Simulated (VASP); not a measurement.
A run of VASP 6.6.1 is set up as follows.

Contents of POSCAR:

```
AcP
1.0
    2.2170027082      1.2799871103      3.6202966473
   -2.2170027082      1.2799871103      3.6202966473
    0.0000000000     -2.5599742208      3.6202966472
Ac P
1 1
Direct
    0.5000000000      0.5000000000      0.5000000000
    0.0000000000      0.0000000000      0.0000000000
```

INCAR.step1

```
SYSTEM = AcP
ALGO     = Normal         ! electronic algorithm
EDIFF    = 1E-4           ! SCF threshold, eV
ENCUT    = 520            ! plane-wave cutoff, eV
GGA      = PE             ! functional
ISMEAR   = 0              ! smearing method
LASPH    = .TRUE.         ! aspherical terms in the spheres
LCHARG   = .FALSE.        ! write CHGCAR
LREAL    = .FALSE.        ! projectors in reciprocal space
LWAVE    = .TRUE.         ! write WAVECAR
NBANDS   = 15             ! bands
NELM     = 100            ! most SCF steps
PREC     = Accurate       ! precision mode
SIGMA    = 0.05           ! smearing width, eV
```

The input INCAR.step2:

```
SYSTEM = AcP
ALGO     = Normal         ! electronic algorithm
EDIFF    = 1E-6           ! SCF threshold, eV
ENCUT    = 520            ! plane-wave cutoff, eV
ISIF     = 2              ! what is computed and relaxed
ISMEAR   = 0              ! smearing method
ISTART   = 1            
LASPH    = .TRUE.         ! aspherical terms in the spheres
LCHARG   = .TRUE.         ! write CHGCAR
LELF     = .TRUE.         ! ELF
LMIXTAU  = .TRUE.       
LREAL    = .FALSE.        ! projectors in reciprocal space
LVHAR    = .TRUE.       
LWAVE    = .FALSE.        ! write WAVECAR
METAGGA  = R2SCAN         ! meta-GGA
NBANDS   = 15             ! bands
NELM     = 100            ! most SCF steps
PREC     = Accurate       ! precision mode
SIGMA    = 0.05           ! smearing width, eV
```

Contents of KPOINTS:

```
k-points
0
G
  10 10 10
  0 0 0
```

Potentials or basis: VASP PAW PBE potentials, release 64 (Ac, P).

Command:

```sh
$ cat potpaw_PBE.64/Ac/POTCAR potpaw_PBE.64/P/POTCAR > POTCAR
$ cp INCAR.step1 INCAR
$ mpirun -np 1 vasp_std > vasp.out
$ cp INCAR.step2 INCAR
$ mpirun -np 1 vasp_std > vasp.out
```

What does it give for the pressure?

1.3 GPa.

Estimate the band gap on the k mesh.

0.35 eV (least direct gap 0.46 eV).

Caveat: the PAW data sets were made with another functional, which shifts forces and pressure a little; spin-orbit coupling is left out, which moves the levels of the heavy elements. A k mesh can miss the band edges.

The r2SCAN single point behind this (2 atoms in its input) took 4.2 min of wall time on one MPI rank of AMD EPYC 7R13 (Zen 3). The host was shared with other jobs.
